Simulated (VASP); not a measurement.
NiO (rocksalt type), 2 atoms in the cell. It takes space group Fm-3m (No. 225, cubic). Conventional cell: a = 4.217 Å, b = 4.217 Å, c = 4.217 Å, α = 90.00°, β = 90.00°, γ = 90.00°. Within 2.8 Å of Ni (site symmetry m-3m) lie 6 O at 2.11 Å. O (site symmetry m-3m) has 6 Ni at 2.11 Å within 2.8 Å. 

```yaml
Program: VASP 6.6.1
Task: electric field gradients
Functional: LDA
Potentials_or_basis: VASP PAW LDA potentials, release 64 (Ni, O)
Cutoff: 520 eV
k_mesh: 16 × 16 × 16
Occupations: fermi-dirac, width 0.03 eV
Spin: collinear spin, ferromagnetic start
Starting_moments: "[1.5, 0.0] μB"
Dipole_correction: no
Further_INCAR_settings: ALGO = Normal; EDIFF = 1e-08; NBANDS = 19
```

Potentials or basis: VASP PAW LDA potentials, release 64 (Ni, O).

Run with:

```bash
$ cat potpaw_LDA.64/Ni/POTCAR potpaw_LDA.64/O/POTCAR > POTCAR
$ mpirun -np 1 vasp_std > vasp.out
```

Hardware: 1 thread of Intel(R) Xeon(R) Platinum 8375C CPU @ 2.90GHz (Ice Lake) (shared host).

Task: Estimate the wall time of this run.

Result: It took 99 s on 1 thread of Intel(R) Xeon(R) Platinum 8375C CPU @ 2.90GHz (Ice Lake), on a shared host, peak memory 0.19 GiB. Counts: scf iterations 23, k points 145.
